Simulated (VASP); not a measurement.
# HfC (Fm-3m) in VASP: notebook, part 2 of 2

VASP 6.6.1.

## (4) Single point, HSE06

This run uses another cell than the first one, of 13.07 Å³/atom.

Input file POSCAR:

```
HfC
1.0
    0.0000000000      2.3555956139      2.3555956139
    2.3555956139      0.0000000000      2.3555956139
    2.3555956139      2.3555956139      0.0000000000
Hf C
1 1
Direct
    0.5000000000      0.5000000000      0.5000000000
    0.0000000000      0.0000000000      0.0000000000
```

Input file INCAR.step1:

```
ALGO = Normal
EDIFF = 1E-5
ENCUT = 520
GGA = PE
ISIF = 2
ISMEAR = -1
LASPH = True
LCHARG = False
LREAL = False
LWAVE = True
NBANDS = 14
NELM = 60
PREC = Accurate
SIGMA = 0.05
```

Input file INCAR.step2:

```
ALGO = Normal
EDIFF = 1E-6
ENCUT = 520
GGA = PE
HFSCREEN = 0.2079
ISIF = 2
ISMEAR = -1
ISTART = 1
LASPH = True
LCHARG = False
LHFCALC = True
LREAL = False
LWAVE = False
NBANDS = 14
NELM = 60
PREC = Accurate
PRECFOCK = Normal
SIGMA = 0.05
```

Input file KPOINTS:

```
k-points
0
Gamma
  6 6 6
```

Started as:

```console
$ cat potpaw_PBE.64/Hf_pv/POTCAR potpaw_PBE.64/C/POTCAR > POTCAR
$ cp INCAR.step1 INCAR
$ mpirun -np 1 vasp_std > vasp.out
$ cp INCAR.step2 INCAR
$ mpirun -np 1 vasp_std > vasp.out
```

Wall time 32 min (1 thread of Intel Xeon Platinum 8259CL at 2.50GHz (Skylake/Cascade Lake), shared host); peak memory 0.26 GiB.

It converged, with:

* Free energy: -23.9353 eV
* Pressure: -12.8 GPa
* Band gap on the k mesh: zero (bands 7 and 8 overlap by 1.60 eV)

Levels at points of the mesh, in eV from the Fermi level:
| k point | band 5 | band 6 | band 7 | band 8 | band 9 | band 10 |
| --- | --- | --- | --- | --- | --- | --- |
| (0.00, 0.00, 0.00) | 1.31 | 1.31 | 1.31 | 2.20 | 2.20 | 2.20 |
| (0.50, 0.00, 0.00) | -6.55 | -3.09 | -3.09 | 6.31 | 6.31 | 6.82 |
| (0.50, 0.50, 0.00) | -3.01 | -1.27 | -0.06 | -0.06 | 6.03 | 7.70 |

Caveat: the k points lie up to 0.38 Å⁻¹ apart, too coarse for converged energies and pressures of a metal; the PAW data sets were made with another functional, which shifts forces and pressure a little; spin-orbit coupling is left out, which moves the levels of the heavy elements.

## (5) Single point, PBE0

This run uses another cell than the first one, of 13.07 Å³/atom.

POSCAR is that of step 4.

Input file INCAR.step1:

```
PREC = Accurate
ENCUT = 520
EDIFF = 1E-5
ISMEAR = -1
SIGMA = 0.05
LREAL = False
LASPH = True
NELM = 60
ALGO = Normal
ISIF = 2
LWAVE = True
GGA = PE
NBANDS = 14
```

Input file INCAR.step2:

```
PREC = Accurate
ENCUT = 520
EDIFF = 1E-6
ISMEAR = -1
SIGMA = 0.05
LREAL = False
LASPH = True
NELM = 60
ALGO = Normal
ISIF = 2
LWAVE = False
LCHARG = True
GGA = PE
LHFCALC = True
AEXX = 0.25
PRECFOCK = Normal
LELF = True
LVHAR = True
ISTART = 1
NBANDS = 14
```

Input file KPOINTS:

```
Automatic mesh
0
Gamma
  6 6 6
```

Potentials or basis: VASP PAW PBE potentials, release 64 (Hf_pv, C).

Started as:

```console
$ cat potpaw_PBE.64/Hf_pv/POTCAR potpaw_PBE.64/C/POTCAR > POTCAR
$ cp INCAR.step1 INCAR
$ mpirun -np 1 vasp_std > vasp.out
$ cp INCAR.step2 INCAR
$ mpirun -np 1 vasp_std > vasp.out
```

OUTCAR:

```text
PREC = Accurate
   ENCUT = 520
   EDIFF = 1E-6
   ISMEAR = -1
   LREAL = False
   LASPH = True
   NELM = 60
   ISIF = 2
   GGA = PE
   LHFCALC = True
   AEXX = 0.25
   PRECFOCK = Normal
   ISTART = 1

 ion  position               nearest neighbor table
   1  0.500  0.500  0.500-   2 2.36   2 2.36   2 2.36   2 2.36   2 2.36   2 2.36
   2  0.000  0.000  0.000-   1 2.36   1 2.36   1 2.36   1 2.36   1 2.36   1 2.36

  LATTYP: Found a face centered cubic cell.
 ALAT       =     4.7111912278

  Lattice vectors:

 A1 = (   0.0000000000,   2.3555956139,   2.3555956139)
 A2 = (   2.3555956139,   0.0000000000,   2.3555956139)
 A3 = (   2.3555956139,   2.3555956139,   0.0000000000)

Analysis of symmetry for initial positions (statically):
=====================================================================
 Subroutine PRICEL returns:
 Original cell was already a primitive cell.

 Routine SETGRP: Setting up the symmetry group for a
 face centered cubic supercell.

 Subroutine GETGRP returns: Found 48 space group operations
 (whereof 48 operations were pure point group operations)
 out of a pool of 48 trial point group operations.

The static configuration has the point symmetry O_h .

Analysis of symmetry for dynamics (positions and initial velocities):
=====================================================================
 Subroutine PRICEL returns:
 Original cell was already a primitive cell.

 Routine SETGRP: Setting up the symmetry group for a
 face centered cubic supercell.

 Subroutine GETGRP returns: Found 48 space group operations
 (whereof 48 operations were pure point group operations)
 out of a pool of 48 trial point group operations.

The dynamic configuration has the point symmetry O_h .

 Subroutine INISYM returns: Found 48 space group operations
 (whereof 48 operations are pure point group operations),
 and found     1 'primitive' translations

----------------------------------------------------------------------------------------

                                     Primitive cell

  volume of cell :      26.1416

  direct lattice vectors                    reciprocal lattice vectors
     0.000000000  2.355595614  2.355595614    -0.212260541  0.212260541  0.212260541
     2.355595614  0.000000000  2.355595614     0.212260541 -0.212260541  0.212260541
     2.355595614  2.355595614  0.000000000     0.212260541  0.212260541 -0.212260541

  length of vectors
     3.331315265  3.331315265  3.331315265     0.367646042  0.367646042  0.367646042

  position of ions in fractional coordinates (direct lattice)
     0.500000000  0.500000000  0.500000000
     0.000000000  0.000000000  0.000000000

  ion indices of the primitive-cell ions
   primitive index   ion index
                 1           1
                 2           2

----------------------------------------------------------------------------------------

 KPOINTS: Automatic mesh

Automatic generation of k-mesh.
 Grid dimensions read from file:
 generate k-points for:    6    6    6
[... 40 lines left out ...]
   dimension x,y,z NGX =    28 NGY =   28 NGZ =   28
   dimension x,y,z NGXF=    56 NGYF=   56 NGZF=   56
   ions per type =               1   1
   NGX,Y,Z   is equivalent  to a cutoff of  13.97, 13.97, 13.97 a.u.
   NGXF,Y,Z  is equivalent  to a cutoff of  27.95, 27.95, 27.95 a.u.
 SYSTEM =  unknown system
   PREC   = accura    normal or accurate (medium, high low for compatibility)
   ISTART =      1    job   : 0-new  1-cont  2-samecut
   ICHARG =      0    charge: 1-file 2-atom 10-const
   ISPIN  =      1    spin polarized calculation?
   LNONCOLLINEAR =      F non collinear calculations
   LSORBIT =      F    spin-orbit coupling
   LASPH  =      T    aspherical Exc in radial PAW
   ENCUT  =  520.0 eV  38.22 Ry    6.18 a.u.   6.19  6.19  6.19*2*pi/ulx,y,z
   NELM   =     60;   NELMIN=  2; NELMDL=  0     # of ELM steps
   EDIFF  = 0.1E-05   stopping-criterion for ELM
   LREAL  =      F    real-space projection
   EDIFFG = 0.1E-04   stopping-criterion for IOM
   NSW    =      0    number of steps for IOM
   IBRION =     -1    ionic relax: 0-MD 1-quasi-New 2-CG
   NFREE  =      0    steps in history (QN), initial steepest desc. (CG)
   ISIF   =      2    stress and relaxation
   ISYM   =      3    0-nonsym 1-usesym 2-fastsym
   POTIM  = 0.5000    time-step for ionic-motion
   TEBEG  =    0.0;   TEEND  =   0.0 temperature during run
   PSTRESS=    0.0 pullay stress
   NELECT =      14.0000    total number of electrons
   NUPDOWN=      -1.0000    fix difference up-down
   EMIN   =  10.00;   EMAX   =-10.00  energy-range for DOS
   EFERMI =   0.00;   METHOD = LEGACY
   ISMEAR =    -1;   SIGMA  =   0.05  broadening in eV -4-tet -1-fermi 0-gaus
   EFERMI_NEDOS =   21; number of points for ismear=-14 and -15
   IALGO  =     38    algorithm
   IMIX   =      1    mixing-type and parameters
     AMIX     =   0.40;   BMIX     =  1.00
     AMIX_MAG =   1.60;   BMIX_MAG =  1.00
  volume/ion in A,a.u.               =      13.07        88.21
  Fermi-wavevector in a.u.,A,eV,Ry     =   1.329454  2.512305 24.047603  1.767449
  Thomas-Fermi vector in A             =   2.458616
   LORBIT       =      0    0 simple, 1 ext, 2 COOP (PROOUT), +10 PAW based schemes
   GGA     = PE    functional components
   LHFCALC =     T    Hartree Fock is set to
   PRECFOCK=normal    Normal, Fast or Accurate (Low or Medium for compatibility)
   ENCUT4O =  -1.0   cutoff for four orbital integrals eV
   NKREDX  =     1    reduce k-point grid by
   NKREDY  =     1    reduce k-point grid by
   NKREDZ  =     1    reduce k-point grid by
   AEXX    =    0.2500 exact exchange contribution
   HFSCREEN=    0.0000 screening length (either q_TF or 0.3 A-1)
   HFSCREENC=   0.0000 screening length for correlation (either q_TF or 0.3 A-1)
   ENCUTFOCK=  -1.0 apply spherical cutoff to Coloumb kernel
   IVDW    =     0    specifies the selected vdW correction
   LEPSILON=     F    determine dielectric tensor
   LRPA    =     F    only Hartree local field effects (RPA)
 non-spin polarized calculation
  energy-cutoff  :      520.00
  volume of cell :       26.14
 maximum number of plane-waves:       725
 NGX is ok and might be reduce to    28

 number of electron      14.0000001 magnetization

 Free energy of the ion-electron system (eV)
  ---------------------------------------------------
  ext. energy  EPLUGINS =         0.00000000
  ---------------------------------------------------
  free energy    TOTEN  =       -25.49296934 eV

  energy without entropy =      -25.49275231  energy(sigma->0) =      -25.49286082

 E-fermi :   5.0945     XC(G=0):  -9.5124

 val. band max:        4.8040344739   @ k =   0.1667   0.1667   0.0000
 cond. band min:       5.3497620220   @ k =   0.5000   0.5000   0.0000
 fundamental gap:      0.5457275481
 Fermi energy:         5.0945094596

 k-point     1 :       0.0000    0.0000    0.0000
  band No.  band energies     occupation
      1     -26.9259      2.00000
      2     -26.9259      2.00000
      3     -26.9259      2.00000
      4      -8.7556      2.00000
      5       6.6816      0.00000
      6       6.6816      0.00000
      7       6.6816      0.00000
      8       7.7172      0.00000
      9       7.7172      0.00000
     10       7.7172      0.00000
     11       9.5835      0.00000
     12       9.5835      0.00000
     13      13.1458      0.00000
     14      17.5197      0.00000
[... 241 lines left out ...]
      1     -27.4249      2.00000
      2     -27.2437      2.00000
      3     -27.1589      2.00000
      4      -6.1606      2.00000
      5       1.7227      2.00000
      6       2.2018      2.00000
      7       2.3524      2.00000
      8       8.2286      0.00000
      9      11.8150      0.00000
     10      13.0694      0.00000
     11      13.2936      0.00000
     12      14.8309      0.00000
     13      18.0867      0.00000
     14      19.8519      0.00000

------------------------ aborting loop because EDIFF is reached ----------------------------------------

  FORCE on cell =-STRESS in cart. coord.  units (eV):
  Direction    XX          YY          ZZ          XY          YZ          ZX
  --------------------------------------------------------------------------------------
  -------------------------------------------------------------------------------------
  Total       -2.1732606     -2.1732606     -2.1732606      0.0000000      0.0000000      0.0000000
  in kB     -133.1956941   -133.1956941   -133.1956941      0.0000000      0.0000000      0.0000000
  external PRESSURE =    -133.1956941 kB  Pullay stress =       0.0000000 kB

 VOLUME and BASIS-vectors are now :
 -----------------------------------------------------------------------------
  energy-cutoff  :      520.00
  volume of cell :       26.14
      direct lattice vectors                 reciprocal lattice vectors
     0.000000000  2.355595614  2.355595614    -0.212260541  0.212260541  0.212260541
     2.355595614  0.000000000  2.355595614     0.212260541 -0.212260541  0.212260541
     2.355595614  2.355595614  0.000000000     0.212260541  0.212260541 -0.212260541

 POSITION                                       TOTAL-FORCE (eV/Angst)
 -----------------------------------------------------------------------------------
      2.35560      2.35560      2.35560         0.000000      0.000000      0.000000
      0.00000      0.00000      0.00000        -0.000000     -0.000000     -0.000000
 -----------------------------------------------------------------------------------
    total drift:                                0.000000      0.000000      0.000000

  FREE ENERGIE OF THE ION-ELECTRON SYSTEM (eV)
  ---------------------------------------------------
  free  energy   TOTEN  =       -25.4929693433 eV

  energy  without entropy=      -25.4927523066  energy(sigma->0) =      -25.49286082
```

Run time: 31 min. Hardware: 1 thread of Intel Xeon Platinum 8259CL at 2.50GHz (Skylake/Cascade Lake), shared host; peak memory 0.17 GiB.

What came out:

```yaml
Free_energy: -25.4930 eV
Pressure: -13.3 GPa
Band_gap_on_the_k_mesh: zero (bands 7 and 8 overlap by 2.12 eV)
```

Levels at points of the mesh, in eV from the Fermi level:
```tsv
k point	band 4	band 5	band 6	band 7	band 8	band 9	band 10	band 11
(0.00, 0.00, 0.00)	-13.85	1.59	1.59	1.59	2.62	2.62	2.62	4.49
(0.50, 0.00, 0.00)	-9.98	-6.91	-3.42	-3.42	6.80	6.80	7.31	7.70
(0.50, 0.50, 0.00)	-11.79	-3.33	-1.48	0.26	0.26	6.49	8.19	8.19
```

Caveat: the k points lie up to 0.38 Å⁻¹ apart, too coarse for converged energies and pressures of a metal; the PAW data sets were made with another functional, which shifts forces and pressure a little; spin-orbit coupling is left out, which moves the levels of the heavy elements.

## (6) The runs side by side

```tsv
level	cell	k mesh	screening parameter	gap on the mesh (eV)	pressure (GPa)
HSE06	a = 3.288 Å, angles 60.0°, 2 atoms	8 × 8 × 8	0.2079 1/Å	none	-4.2
PBE0	a = 3.288 Å, angles 60.0°, 2 atoms	8 × 8 × 8	-	none	-4.3
HSE06	a = 3.331 Å, angles 60.0°, 2 atoms	6 × 6 × 6	0.2079 1/Å	none	-12.8
PBE0	a = 3.331 Å, angles 60.0°, 2 atoms	6 × 6 × 6	-	none	-13.3
```

Alike in all rows: task single point; potentials or basis VASP PAW PBE potentials, release 64 (Hf_pv, C); no spin polarisation; cutoff (eV) 520; smearing fermi-dirac 0.05 eV.

Caveats: some runs use coarse meshes; the PAW data sets were made with another functional, which shifts forces and pressure a little; spin-orbit coupling is left out, which moves the levels of the heavy elements; the cell stands under tension (at least some runs).

Absolute energies hang on the potentials; compare differences alone.

The gap in the log of VASP goes by the Fermi energy; the results here count the filled bands.